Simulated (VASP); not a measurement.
# H2Pt9Se18S in VASP: single point with PBEsol

Aim: the single point of H2Pt9Se18S with PBEsol.

Program: VASP 6.6.1. These are calculated values, not measurements. Logs are shortened: lines on timing, memory, paths and dates and some standing lists are left out, and cuts for length are marked.

### Step 1. The cell of the first run

The cell holds a slab with vacuum, 30 atoms: a = 11.250 Å, b = 11.250 Å, c = 13.900 Å, α = 90.00°, β = 90.00°, γ = 120.00°.

### Step 2. Single point, PBEsol

The input, INCAR:

```
SYSTEM = H2Pt9Se18S
PREC     = Accurate       ! precision mode
ENCUT    = 400            ! plane-wave cutoff, eV
EDIFF    = 1E-6           ! SCF threshold, eV
ISMEAR   = -1             ! smearing method
SIGMA    = 0.05           ! smearing width, eV
LREAL    = .FALSE.        ! projectors in reciprocal space
LASPH    = .TRUE.         ! aspherical terms in the spheres
NELM     = 120            ! most SCF steps
ALGO     = Normal         ! electronic algorithm
ISIF     = 2              ! what is computed and relaxed
LWAVE    = .FALSE.        ! write WAVECAR
LCHARG   = .FALSE.        ! write CHGCAR
GGA      = PS             ! functional
NBANDS   = 124            ! bands
GGA_COMPAT= .FALSE.      
NELMDL   = -8
```

The input, KPOINTS:

```
Automatic mesh
0
G
  1 1 1
  0 0 0
```

The input, POSCAR:

```
H2Pt9Se18S
1.0
   11.2500000000      0.0000000000      0.0000000000
   -5.6250000000      9.7427860000      0.0000000000
    0.0000000000      0.0000000000     13.9000000000
Pt Se S H
9 18 1 2
Direct
    0.0055012149      0.0024565649      0.1679696302
    0.0055040666      0.3358374996      0.1679608836
    0.0051570224      0.6689827304      0.1660714678
    0.3386250625      0.0023239797      0.1681518032
    0.3387537136      0.3357610620      0.1683205014
    0.3386202579      0.6690889852      0.1679085255
    0.6721547134      0.0024800267      0.1684607868
    0.6722444349      0.3359361262      0.1677495369
    0.6722529615      0.6690460248      0.1677017791
    0.2276350443      0.1133904734      0.2586884654
    0.1167849073      0.2247904856      0.0774431215
    0.2277030891      0.4471588232      0.2586425479
    0.1171146881      0.5580140086      0.0770612309
    0.2257838961      0.7791784265      0.2581202635
    0.1172266048      0.8919428868      0.0771471497
    0.5613374434      0.1144715305      0.2582788957
    0.4498201437      0.2249890197      0.0772844370
    0.5613746001      0.4470744285      0.2584977618
    0.4498374883      0.5575188532      0.0772342902
    0.5613474435      0.7796018823      0.2580791656
    0.4498412078      0.8914192362      0.0775490471
    0.8944982734      0.1136612534      0.2587797201
    0.7832723053      0.2243384972      0.0775305470
    0.8946794976      0.4477462332      0.2579867327
    0.7809771665      0.5568447342      0.0762420094
    0.8946461835      0.7796980445      0.2579983025
    0.7832912918      0.8917369391      0.0775128479
    0.4272013764      0.8791206036      0.4796596016
    0.4860534026      0.8219903400      0.4248294159
    0.4893772987      0.9956739007      0.4255704322
```

Potentials or basis: VASP PAW PBE potentials, release 64 (Pt, Se, S, H).

The run is started by

```sh
$ cat potpaw_PBE.64/Pt/POTCAR potpaw_PBE.64/Se/POTCAR potpaw_PBE.64/S/POTCAR potpaw_PBE.64/H/POTCAR > POTCAR
$ mpirun -np 1 vasp_gam > vasp.out
```

OUTCAR:

```text
SYSTEM = H2Pt9Se18S
   PREC = Accurate
   ENCUT = 400
   EDIFF = 1E-6
   ISMEAR = -1
   LREAL = .FALSE.
   LASPH = .TRUE.
   NELM = 120
   ISIF = 2
   GGA = PS
   NELMDL = -8

 ion  position               nearest neighbor table
   1  0.006  0.002  0.168-  27 2.50  10 2.50  11 2.51  26 2.51  22 2.51  15 2.51
   2  0.006  0.336  0.168-  23 2.50  11 2.50  24 2.50  12 2.51  22 2.51  13 2.51
   3  0.005  0.669  0.166-  15 2.50  13 2.50  14 2.50  26 2.51  24 2.51  25 2.52
   4  0.339  0.002  0.168-  15 2.50  10 2.50  21 2.50  16 2.51  14 2.51  17 2.51
   5  0.339  0.336  0.168-  19 2.50  10 2.50  11 2.50  17 2.50  12 2.50  18 2.51
   6  0.339  0.669  0.168-  13 2.50  12 2.50  21 2.50  20 2.51  14 2.51  19 2.51
   7  0.672  0.002  0.168-  20 2.50  22 2.50  23 2.50  16 2.50  27 2.50  21 2.51
   8  0.672  0.336  0.168-  16 2.50  25 2.50  18 2.50  24 2.50  23 2.51  17 2.51
   9  0.672  0.669  0.168-  20 2.50  25 2.50  18 2.50  26 2.50  19 2.51  27 2.51
  10  0.228  0.113  0.259-   4 2.50   5 2.50   1 2.50
  11  0.117  0.225  0.077-   5 2.50   2 2.50   1 2.51
  12  0.228  0.447  0.259-   6 2.50   5 2.50   2 2.51
  13  0.117  0.558  0.077-   3 2.50   6 2.50   2 2.51
  14  0.226  0.779  0.258-   3 2.50   6 2.51   4 2.51
  15  0.117  0.892  0.077-   3 2.50   4 2.50   1 2.51
[... 10 lines left out ...]
  26  0.895  0.780  0.258-   9 2.50   1 2.51   3 2.51
  27  0.783  0.892  0.078-   1 2.50   7 2.50   9 2.51
  28  0.427  0.879  0.480-  30 1.36  29 1.36
  29  0.486  0.822  0.425-  28 1.36
  30  0.489  0.996  0.426-  28 1.36

  LATTYP: Found a hexagonal cell.
 ALAT       =    11.2500000000
 C/A-ratio  =     1.2355555556

  Lattice vectors:

 A1 = (  11.2500000000,   0.0000000000,   0.0000000000)
 A2 = (  -5.6250000000,   9.7427860000,   0.0000000000)
 A3 = (   0.0000000000,   0.0000000000,  13.9000000000)

Analysis of symmetry for initial positions (statically):
=====================================================================
 Subroutine PRICEL returns:
 Original cell was already a primitive cell.

 Routine SETGRP: Setting up the symmetry group for a
 hexagonal supercell.

 Subroutine GETGRP returns: Found  1 space group operations
 (whereof  1 operations were pure point group operations)
 out of a pool of 24 trial point group operations.

The static configuration has the point symmetry C_1 .

Analysis of symmetry for dynamics (positions and initial velocities):
=====================================================================
 Subroutine PRICEL returns:
 Original cell was already a primitive cell.

 Routine SETGRP: Setting up the symmetry group for a
 hexagonal supercell.

 Subroutine GETGRP returns: Found  1 space group operations
 (whereof  1 operations were pure point group operations)
 out of a pool of 24 trial point group operations.

The dynamic configuration has the point symmetry C_1 .

 Subroutine INISYM returns: Found  1 space group operations
 (whereof  1 operations are pure point group operations),
 and found     1 'primitive' translations

----------------------------------------------------------------------------------------

                                     Primitive cell

  volume of cell :    1523.5282

  direct lattice vectors                    reciprocal lattice vectors
    11.250000000  0.000000000  0.000000000     0.088888889  0.051320023  0.000000000
    -5.625000000  9.742786000  0.000000000     0.000000000  0.102640046  0.000000000
     0.000000000  0.000000000 13.900000000     0.000000000  0.000000000  0.071942446

  length of vectors
    11.250000000 11.250000180 13.900000000     0.102640047  0.102640046  0.071942446

  position of ions in fractional coordinates (direct lattice)
     0.005501215  0.002456565  0.167969630
     0.005504067  0.335837500  0.167960884
     0.005157022  0.668982730  0.166071468
     0.338625063  0.002323980  0.168151803
     0.338753714  0.335761062  0.168320501
     0.338620258  0.669088985  0.167908526
[... 22 lines left out ...]
     0.486053403  0.821990340  0.424829416
     0.489377299  0.995673901  0.425570432

  ion indices of the primitive-cell ions
   primitive index   ion index
                 1           1
                 2           2
                 3           3
                 4           4
                 5           5
                 6           6
[... 22 lines left out ...]
                29          29
                30          30

----------------------------------------------------------------------------------------

 KPOINTS: Automatic mesh

Automatic generation of k-mesh.
 Grid dimensions read from file:
 generate k-points for:    1    1    1

 Generating k-lattice:

  Cartesian coordinates                     Fractional coordinates (reciprocal lattice)
     0.088888889  0.051320023  0.000000000     1.000000000  0.000000000  0.000000000
     0.000000000  0.102640046  0.000000000     0.000000000  1.000000000  0.000000000
     0.000000000  0.000000000  0.071942446     0.000000000  0.000000000  1.000000000

  Length of vectors
     0.102640047  0.102640046  0.071942446

  Shift w.r.t. Gamma in fractional coordinates (k-lattice)
     0.000000000  0.000000000  0.000000000

 Subroutine IBZKPT returns following result:
 ===========================================

 Found      1 irreducible k-points:

 Following reciprocal coordinates:
            Coordinates               Weight
  0.000000  0.000000  0.000000      1.000000
   k-points           NKPTS =      1   k-points in BZ     NKDIM =      1   number of bands    NBANDS=    124
   number of dos      NEDOS =    301   number of ions     NIONS =     30
   total plane-waves  NPLWV = 614400
   dimension x,y,z NGX =    80 NGY =   80 NGZ =   96
   dimension x,y,z NGXF=   160 NGYF=  160 NGZF=  192
   ions per type =               9  18   1   2
   NGX,Y,Z   is equivalent  to a cutoff of  11.82, 11.82, 11.48 a.u.
   NGXF,Y,Z  is equivalent  to a cutoff of  23.64, 23.64, 22.96 a.u.
 SYSTEM =  H2Pt9Se18S
   PREC   = accura    normal or accurate (medium, high low for compatibility)
   ISTART =      0    job   : 0-new  1-cont  2-samecut
   ICHARG =      2    charge: 1-file 2-atom 10-const
   ISPIN  =      1    spin polarized calculation?
   LNONCOLLINEAR =      F non collinear calculations
   LSORBIT =      F    spin-orbit coupling
   LASPH  =      T    aspherical Exc in radial PAW
   ENCUT  =  400.0 eV  29.40 Ry    5.42 a.u.  18.35 18.35 22.67*2*pi/ulx,y,z
   NELM   =    120;   NELMIN=  2; NELMDL= -8     # of ELM steps
   EDIFF  = 0.1E-05   stopping-criterion for ELM
   LREAL  =      F    real-space projection
   EDIFFG = 0.1E-04   stopping-criterion for IOM
   NSW    =      0    number of steps for IOM
   IBRION =     -1    ionic relax: 0-MD 1-quasi-New 2-CG
   NFREE  =      0    steps in history (QN), initial steepest desc. (CG)
   ISIF   =      2    stress and relaxation
   ISYM   =      2    0-nonsym 1-usesym 2-fastsym
   POTIM  = 0.5000    time-step for ionic-motion
   TEBEG  =    0.0;   TEEND  =   0.0 temperature during run
   PSTRESS=    0.0 pullay stress
   NELECT =     206.0000    total number of electrons
   NUPDOWN=      -1.0000    fix difference up-down
   EMIN   =  10.00;   EMAX   =-10.00  energy-range for DOS
   EFERMI =   0.00;   METHOD = LEGACY
   ISMEAR =    -1;   SIGMA  =   0.05  broadening in eV -4-tet -1-fermi 0-gaus
   EFERMI_NEDOS =   21; number of points for ismear=-14 and -15
   IALGO  =     38    algorithm
   IMIX   =      4    mixing-type and parameters
     AMIX     =   0.40;   BMIX     =  1.00
     AMIX_MAG =   1.60;   BMIX_MAG =  1.00
  volume/ion in A,a.u.               =      50.78       342.71
  Fermi-wavevector in a.u.,A,eV,Ry     =   0.840260  1.587861  9.606217  0.706037
  Thomas-Fermi vector in A             =   1.954613
   LORBIT       =      0    0 simple, 1 ext, 2 COOP (PROOUT), +10 PAW based schemes
   GGA     = PS    functional components
   LHFCALC =     F    Hartree Fock is set to
   AEXX    =    0.0000 exact exchange contribution
   IVDW    =     0    specifies the selected vdW correction
   LEPSILON=     F    determine dielectric tensor
   LRPA    =     F    only Hartree local field effects (RPA)
 non-spin polarized calculation
  energy-cutoff  :      400.00
  volume of cell :     1523.53
 maximum number of plane-waves:     13841
 NGX is ok and might be reduce to    80
   NGX = 37   NGY = 37   NGZ = 45

 number of electron     205.9999995 magnetization

 Free energy of the ion-electron system (eV)
  ---------------------------------------------------
  ext. energy  EPLUGINS =         0.00000000
  ---------------------------------------------------
  free energy    TOTEN  =      -154.17580588 eV

  energy without entropy =     -154.17580573  energy(sigma->0) =     -154.17580580

 E-fermi :  -0.7859     XC(G=0):  -4.9525

 val. band max:       -1.6741781564   @ k =   0.0000   0.0000   0.0000
 cond. band min:       0.1351205618   @ k =   0.0000   0.0000   0.0000
 fundamental gap:      1.8092987182
 Fermi energy:        -0.7859072574

 k-point     1 :       0.0000    0.0000    0.0000
  band No.  band energies     occupation
      1     -15.7781      2.00000
      2     -14.8013      2.00000
      3     -14.7872      2.00000
      4     -14.7783      2.00000
      5     -14.7704      2.00000
      6     -14.7699      2.00000
[... 107 lines left out ...]
    114       1.0931      0.00000
    115       1.0948      0.00000
 [bands above 115 left out]

------------------------ aborting loop because EDIFF is reached ----------------------------------------

  FORCE on cell =-STRESS in cart. coord.  units (eV):
  Direction    XX          YY          ZZ          XY          YZ          ZX
  --------------------------------------------------------------------------------------
  -------------------------------------------------------------------------------------
  Total       -7.2392128     -7.2484005      0.0595888      0.0022536      0.0036863     -0.0059648
  in kB       -7.6129231     -7.6225850      0.0626649      0.0023699      0.0038766     -0.0062727
  external PRESSURE =      -5.0576144 kB  Pullay stress =       0.0000000 kB

 VOLUME and BASIS-vectors are now :
 -----------------------------------------------------------------------------
  energy-cutoff  :      400.00
  volume of cell :     1523.53
      direct lattice vectors                 reciprocal lattice vectors
    11.250000000  0.000000000  0.000000000     0.088888889  0.051320023  0.000000000
    -5.625000000  9.742786000  0.000000000     0.000000000  0.102640046  0.000000000
     0.000000000  0.000000000 13.900000000     0.000000000  0.000000000  0.071942446

 POSITION                                       TOTAL-FORCE (eV/Angst)
 -----------------------------------------------------------------------------------
      0.04807      0.02393      2.33478         0.008705      0.001465     -0.002633
     -1.82717      3.27199      2.33466         0.005568      0.009080     -0.003187
     -3.70501      6.51776      2.30839        -0.013752     -0.012601      0.025864
      3.79646      0.02264      2.33731        -0.007594      0.007338     -0.005426
      1.92232      3.27125      2.33965         0.009345      0.006085     -0.018731
      0.04585      6.51879      2.33393         0.006245     -0.010870      0.011319
[... 22 lines left out ...]
      0.84441      8.00848      5.90513        -0.025496      0.018061      0.032754
     -0.09517      9.70064      5.91543        -0.001502     -0.025802      0.027216
 -----------------------------------------------------------------------------------
    total drift:                               -0.000166      0.000340      0.002504

  FREE ENERGIE OF THE ION-ELECTRON SYSTEM (eV)
  ---------------------------------------------------
  free  energy   TOTEN  =      -154.1758058767 eV

  energy  without entropy=     -154.1758057310  energy(sigma->0) =     -154.17580580
```

It took 4.1 min on 1 thread of AMD EPYC 9R45 (Zen 5), shared host; peak memory 1.1 GiB.

What came out:

- Free energy: -154.1758 eV
- Largest force: 0.083 eV/Å

Forces on the atoms (eV/Å):
```
Pt   0.009  0.001 -0.003
Pt   0.006  0.009 -0.003
Pt  -0.014 -0.013  0.026
Pt  -0.008  0.007 -0.005
Pt   0.009  0.006 -0.019
Pt   0.006 -0.011  0.011
Pt   0.007  0.006 -0.008
Pt  -0.011  0.011 -0.017
Pt   0.005 -0.015 -0.020
Se  -0.008  0.002  0.025
Se  -0.005 -0.004 -0.004
Se  -0.001 -0.011  0.019
Se  -0.008 -0.012 -0.038
Se   0.052  0.035  0.055
Se  -0.015  0.001 -0.037
Se   0.001 -0.024  0.022
Se   0.004 -0.020 -0.005
Se  -0.010 -0.006  0.023
Se  -0.014  0.016 -0.014
Se  -0.026  0.010  0.028
Se   0.002 -0.002 -0.020
Se   0.008  0.002  0.012
Se  -0.005 -0.001 -0.019
Se  -0.003 -0.016  0.002
Se   0.043  0.025 -0.002
Se  -0.014  0.007  0.000
Se  -0.003 -0.005 -0.020
S    0.021  0.007 -0.051
H   -0.025  0.018  0.033
H   -0.002 -0.026  0.027
```

Caveat: the k points lie up to 0.64 Å⁻¹ apart; the PAW data sets were made with another functional, which shifts forces and pressure a little; spin-orbit coupling is left out, which moves the levels of the heavy elements.
